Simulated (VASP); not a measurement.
# Nb (Im-3m) in VASP: relaxation of cell and atoms with PBE

Aim: the relaxation of cell and atoms of Nb with PBE.

All numbers are computed with VASP 6.6.1; they aren't measurements. Logs are shortened: lines on timing, memory, paths and dates and some standing lists are left out, and cuts for length are marked.

## Step 1: The cell of the first run

The structure is cubic, space group Im-3m (No. 229). The conventional cell has a = 3.270 Å, b = 3.270 Å, c = 3.270 Å, α = 90.00°, β = 90.00°, γ = 90.00°. Within 3.7 Å of Nb (site symmetry m-3m) lie 14 Nb at 2.83 to 3.27 Å.

## Step 2: Relaxation of cell and atoms, PBE

INCAR

```
PREC     = Accurate       # precision mode
ENCUT    = 500            # plane-wave cutoff, eV
EDIFF    = 1E-7           # SCF threshold, eV
ISMEAR   = 0              # smearing method
SIGMA    = 0.1            # smearing width, eV
LREAL    = False          # projectors in reciprocal space
LASPH    = True           # aspherical terms in the spheres
NELM     = 120            # most SCF steps
ALGO     = Normal         # electronic algorithm
ISIF     = 3              # what is computed and relaxed
LWAVE    = False          # write WAVECAR
LCHARG   = False          # write CHGCAR
GGA      = PE             # functional
IBRION   = 2              # ionic algorithm
NSW      = 100            # ionic steps
EDIFFG   = -0.002         # ionic threshold
GGA_COMPAT= False        
NELMIN   = 4
```

KPOINTS

```
regular mesh
0
Gamma
  18 18 18
```

POSCAR

```
Nb
1.0
   -1.6350000000      1.6350000000      1.6350000000
    1.6350000000     -1.6350000000      1.6350000000
    1.6350000000      1.6350000000     -1.6350000000
Nb
1
Direct
    0.0000000000      0.0000000000      0.0000000000
```

Potentials or basis: VASP PAW PBE potentials, release 64 (Nb_sv).

Command:

```sh
$ cat potpaw_PBE.64/Nb_sv/POTCAR > POTCAR
$ mpirun -np 1 vasp_std > vasp.out
```

OUTCAR:

```text
PREC = Accurate
   ENCUT = 500
   EDIFF = 1E-7
   ISMEAR = 0
   LREAL = False
   LASPH = True
   NELM = 120
   ISIF = 3
   GGA = PE
   IBRION = 2
   NSW = 100
   EDIFFG = -0.002
   NELMIN = 4

 ion  position               nearest neighbor table
   1  0.000  0.000  0.000-

  LATTYP: Found a body centered cubic cell.
 ALAT       =     3.2700000000

  Lattice vectors:

 A1 = (  -1.6350000000,   1.6350000000,   1.6350000000)
 A2 = (   1.6350000000,  -1.6350000000,   1.6350000000)
 A3 = (   1.6350000000,   1.6350000000,  -1.6350000000)

Analysis of symmetry for initial positions (statically):
=====================================================================
 Subroutine PRICEL returns:
 Original cell was already a primitive cell.

 Routine SETGRP: Setting up the symmetry group for a
 body centered cubic supercell.

 Subroutine GETGRP returns: Found 48 space group operations
 (whereof 48 operations were pure point group operations)
 out of a pool of 48 trial point group operations.

The static configuration has the point symmetry O_h .

Analysis of symmetry for dynamics (positions and initial velocities):
=====================================================================
 Subroutine PRICEL returns:
 Original cell was already a primitive cell.

 Routine SETGRP: Setting up the symmetry group for a
 body centered cubic supercell.

 Subroutine GETGRP returns: Found 48 space group operations
 (whereof 48 operations were pure point group operations)
 out of a pool of 48 trial point group operations.

The dynamic configuration has the point symmetry O_h .

 Subroutine INISYM returns: Found 48 space group operations
 (whereof 48 operations are pure point group operations),
 and found     1 'primitive' translations

----------------------------------------------------------------------------------------

                                     Primitive cell

  volume of cell :      17.4829

  direct lattice vectors                    reciprocal lattice vectors
    -1.635000000  1.635000000  1.635000000     0.000000000  0.305810398  0.305810398
     1.635000000 -1.635000000  1.635000000     0.305810398  0.000000000  0.305810398
     1.635000000  1.635000000 -1.635000000     0.305810398  0.305810398  0.000000000

  length of vectors
     2.831903070  2.831903070  2.831903070     0.432481212  0.432481212  0.432481212

  position of ions in fractional coordinates (direct lattice)
     0.000000000  0.000000000  0.000000000

  ion indices of the primitive-cell ions
   primitive index   ion index
                 1           1

----------------------------------------------------------------------------------------

 KPOINTS: regular mesh

Automatic generation of k-mesh.
 Grid dimensions read from file:
 generate k-points for:   18   18   18

 Generating k-lattice:

  Cartesian coordinates                     Fractional coordinates (reciprocal lattice)
     0.000000000  0.016989467  0.016989467     0.055555556  0.000000000  0.000000000
     0.016989467  0.000000000  0.016989467     0.000000000  0.055555556  0.000000000
     0.016989467  0.016989467  0.000000000     0.000000000  0.000000000  0.055555556

  Length of vectors
     0.024026734  0.024026734  0.024026734

  Shift w.r.t. Gamma in fractional coordinates (k-lattice)
     0.000000000  0.000000000  0.000000000

 Subroutine IBZKPT returns following result:
 ===========================================

 Found    195 irreducible k-points:

 Following reciprocal coordinates:
            Coordinates               Weight
  0.000000  0.000000  0.000000      1.000000
  0.055556  0.000000  0.000000     12.000000
  0.111111  0.000000  0.000000     12.000000
  0.166667  0.000000  0.000000     12.000000
  0.222222  0.000000  0.000000     12.000000
  0.277778  0.000000  0.000000     12.000000
[... 16 lines left out ...]
  0.333333  0.111111 -0.000000     48.000000
  0.388889  0.111111  0.000000     48.000000
 [... further k-points ...]
   k-points           NKPTS =    195   k-points in BZ     NKDIM =    195   number of bands    NBANDS=     10
   number of dos      NEDOS =    301   number of ions     NIONS =      1
   total plane-waves  NPLWV =  13824
   dimension x,y,z NGX =    24 NGY =   24 NGZ =   24
   dimension x,y,z NGXF=    48 NGYF=   48 NGZF=   48
   ions per type =               1
   NGX,Y,Z   is equivalent  to a cutoff of  14.09, 14.09, 14.09 a.u.
   NGXF,Y,Z  is equivalent  to a cutoff of  28.18, 28.18, 28.18 a.u.
 SYSTEM =  unknown system
   PREC   = accura    normal or accurate (medium, high low for compatibility)
   ISTART =      0    job   : 0-new  1-cont  2-samecut
   ICHARG =      2    charge: 1-file 2-atom 10-const
   ISPIN  =      1    spin polarized calculation?
   LNONCOLLINEAR =      F non collinear calculations
   LSORBIT =      F    spin-orbit coupling
   LASPH  =      T    aspherical Exc in radial PAW
   ENCUT  =  500.0 eV  36.75 Ry    6.06 a.u.   5.16  5.16  5.16*2*pi/ulx,y,z
   NELM   =    120;   NELMIN=  4; NELMDL= -5     # of ELM steps
   EDIFF  = 0.1E-06   stopping-criterion for ELM
   LREAL  =      F    real-space projection
   EDIFFG = -.2E-02   stopping-criterion for IOM
   NSW    =    100    number of steps for IOM
   IBRION =      2    ionic relax: 0-MD 1-quasi-New 2-CG
   NFREE  =      1    steps in history (QN), initial steepest desc. (CG)
   ISIF   =      3    stress and relaxation
   ISYM   =      2    0-nonsym 1-usesym 2-fastsym
   POTIM  = 0.5000    time-step for ionic-motion
   TEBEG  =    0.0;   TEEND  =   0.0 temperature during run
   PSTRESS=    0.0 pullay stress
   NELECT =      13.0000    total number of electrons
   NUPDOWN=      -1.0000    fix difference up-down
   EMIN   =  10.00;   EMAX   =-10.00  energy-range for DOS
   EFERMI =   0.00;   METHOD = LEGACY
   ISMEAR =     0;   SIGMA  =   0.10  broadening in eV -4-tet -1-fermi 0-gaus
   EFERMI_NEDOS =   21; number of points for ismear=-14 and -15
   IALGO  =     38    algorithm
   IMIX   =      4    mixing-type and parameters
     AMIX     =   0.40;   BMIX     =  1.00
     AMIX_MAG =   1.60;   BMIX_MAG =  1.00
  volume/ion in A,a.u.               =      17.48       117.98
  Fermi-wavevector in a.u.,A,eV,Ry     =   1.483149  2.802746 29.929167  2.199732
  Thomas-Fermi vector in A             =   2.596847
   LORBIT       =      0    0 simple, 1 ext, 2 COOP (PROOUT), +10 PAW based schemes
   GGA     = PE    functional components
   LHFCALC =     F    Hartree Fock is set to
   AEXX    =    0.0000 exact exchange contribution
   IVDW    =     0    specifies the selected vdW correction
   LEPSILON=     F    determine dielectric tensor
   LRPA    =     F    only Hartree local field effects (RPA)
 conjugate gradient relaxation of ions
 non-spin polarized calculation
 Gauss-broadening in eV      SIGMA  =   0.10
  energy-cutoff  :      500.00
  volume of cell :       17.48
 maximum number of plane-waves:       466
 NGX is ok and might be reduce to    24

--------------------------------------- Ionic step        1  -------------------------------------------

 number of electron      13.0000001 magnetization

 Free energy of the ion-electron system (eV)
  ---------------------------------------------------
  ext. energy  EPLUGINS =         0.00000000
  ---------------------------------------------------
  free energy    TOTEN  =       -10.20678979 eV

  energy without entropy =      -10.19892186  energy(sigma->0) =      -10.20285582

------------------------ aborting loop because EDIFF is reached ----------------------------------------

  FORCE on cell =-STRESS in cart. coord.  units (eV):
  Direction    XX          YY          ZZ          XY          YZ          ZX
  --------------------------------------------------------------------------------------
  -------------------------------------------------------------------------------------
  Total        0.6945273      0.6945273      0.6945273      0.0000000     -0.0000000      0.0000000
  in kB       63.6482728     63.6482728     63.6482728      0.0000000     -0.0000000      0.0000000
  external PRESSURE =      63.6482728 kB  Pullay stress =       0.0000000 kB

 VOLUME and BASIS-vectors are now :
 -----------------------------------------------------------------------------
  energy-cutoff  :      500.00
  volume of cell :       17.48
      direct lattice vectors                 reciprocal lattice vectors
    -1.635000000  1.635000000  1.635000000     0.000000000  0.305810398  0.305810398
     1.635000000 -1.635000000  1.635000000     0.305810398  0.000000000  0.305810398
     1.635000000  1.635000000 -1.635000000     0.305810398  0.305810398  0.000000000
[... 71 lines left out ...]
 POSITION                                       TOTAL-FORCE (eV/Angst)
 -----------------------------------------------------------------------------------
      0.00000      0.00000      0.00000        -0.000000      0.000000     -0.000000
 -----------------------------------------------------------------------------------
    total drift:                                0.000000      0.000000      0.000000

  FREE ENERGIE OF THE ION-ELECTRON SYSTEM (eV)
  ---------------------------------------------------
  free  energy   TOTEN  =       -10.2188519797 eV

  energy  without entropy=      -10.2104808174  energy(sigma->0) =      -10.21466640

--------------------------------------- Ionic step        4  -------------------------------------------

 number of electron      13.0000000 magnetization

 Free energy of the ion-electron system (eV)
  ---------------------------------------------------
  ext. energy  EPLUGINS =         0.00000000
  ---------------------------------------------------
  free energy    TOTEN  =       -10.21885633 eV

  energy without entropy =      -10.21049325  energy(sigma->0) =      -10.21467479

 E-fermi :  11.0870     XC(G=0): -12.4735

 val. band max:       11.0830362720   @ k =   0.3333   0.2222   0.0000
 cond. band min:      11.0948557506   @ k =   0.2778   0.0556   0.0000
 fundamental gap:      0.0118194786
 Fermi energy:        11.0869849908

 k-point     1 :       0.0000    0.0000    0.0000
  band No.  band energies     occupation
      1     -43.2718      2.00000
      2     -18.5802      2.00000
      3     -18.5802      2.00000
      4     -18.5802      2.00000
      5       5.1711      2.00000
      6      11.4728      0.00000
      7      11.4728      0.00000
      8      11.4728      0.00000
      9      14.3649      0.00000
     10      14.3649      0.00000

 k-point     2 :       0.0556    0.0000    0.0000
  band No.  band energies     occupation
      1     -43.2647      2.00000
      2     -18.6236      2.00000
      3     -18.5933      2.00000
      4     -18.5805      2.00000
      5       5.2984      2.00000
      6      11.3941      0.00001
      7      11.4547      0.00000
      8      11.5938      0.00000
      9      14.2419      0.00000
     10      14.3649      0.00000
[... 274 lines left out ...]
 k-point    24 :       0.3889    0.1111    0.0000
  band No.  band energies     occupation
      1     -43.0315      2.00000
      2     -19.8312      2.00000
      3     -19.0393      2.00000
      4     -18.6500      2.00000
      5       7.7888      2.00000
      6       9.5949      2.00000
      7      12.2011      0.00000
      8      14.2497      0.00000
      9      15.3219      0.00000
     10      17.7914      0.00000

 [... further k-points ...]

------------------------ aborting loop because EDIFF is reached ----------------------------------------

  FORCE on cell =-STRESS in cart. coord.  units (eV):
  Direction    XX          YY          ZZ          XY          YZ          ZX
  --------------------------------------------------------------------------------------
  -------------------------------------------------------------------------------------
  Total        0.0009944      0.0009944      0.0009944     -0.0000000     -0.0000000      0.0000000
  in kB        0.0879903      0.0879903      0.0879903     -0.0000000     -0.0000000      0.0000000
  external PRESSURE =       0.0879903 kB  Pullay stress =       0.0000000 kB

 VOLUME and BASIS-vectors are now :
 -----------------------------------------------------------------------------
  energy-cutoff  :      500.00
  volume of cell :       18.11
      direct lattice vectors                 reciprocal lattice vectors
    -1.654209108  1.654209108  1.654209108     0.000000000  0.302259247  0.302259247
     1.654209108 -1.654209108  1.654209108     0.302259247  0.000000000  0.302259247
     1.654209108  1.654209108 -1.654209108     0.302259247  0.302259247  0.000000000

 POSITION                                       TOTAL-FORCE (eV/Angst)
 -----------------------------------------------------------------------------------
     -0.00000      0.00000      0.00000        -0.000000     -0.000000     -0.000000
 -----------------------------------------------------------------------------------
    total drift:                                0.000000      0.000000      0.000000

  FREE ENERGIE OF THE ION-ELECTRON SYSTEM (eV)
  ---------------------------------------------------
  free  energy   TOTEN  =       -10.2188563293 eV

  energy  without entropy=      -10.2104932502  energy(sigma->0) =      -10.21467479

 reached required accuracy - stopping structural energy minimisation
```

Wall time 76 s (1 thread of Intel Xeon (Emerald Rapids), shared host); peak memory 0.18 GiB.

Results:

```
Free energy                           : -10.2189 eV
Relaxed volume                        : 18.11 Å³/atom
Relaxed cell                          : a = 2.865 Å, b = 2.865 Å, c = 2.865 Å, α = 109.47°, β = 109.47°, γ = 109.47°
Space group after relaxing (to 0.1 Å) : Im-3m (No. 229)
Energy gained by relaxing             : 12.1 meV/atom
Ionic steps                           : 4
Pressure after relaxing               : 0.0 GPa
Band gap on the k mesh                : zero (an odd number of electrons rules out a gap without spin polarisation)
```

Step by step:
| step | energy change (eV) | largest force (eV/Å) | pressure (GPa) | volume (Å³) |
| --- | --- | --- | --- | --- |
| 1 | 0.0000 | 0.0000 | 6.36 | 17.48 |
| 2 | 0.0259 | 0.0000 | -9.73 | 19.30 |
| 3 | -0.0121 | 0.0000 | -0.11 | 18.12 |
| 4 | -0.0121 | 0.0000 | 0.01 | 18.11 |

Final structure:
```
CELL_PARAMETERS angstrom
-1.65421 1.65421 1.65421
1.65421 -1.65421 1.65421
1.65421 1.65421 -1.65421
ATOMIC_POSITIONS crystal
Nb 0.00000 0.00000 0.00000
```
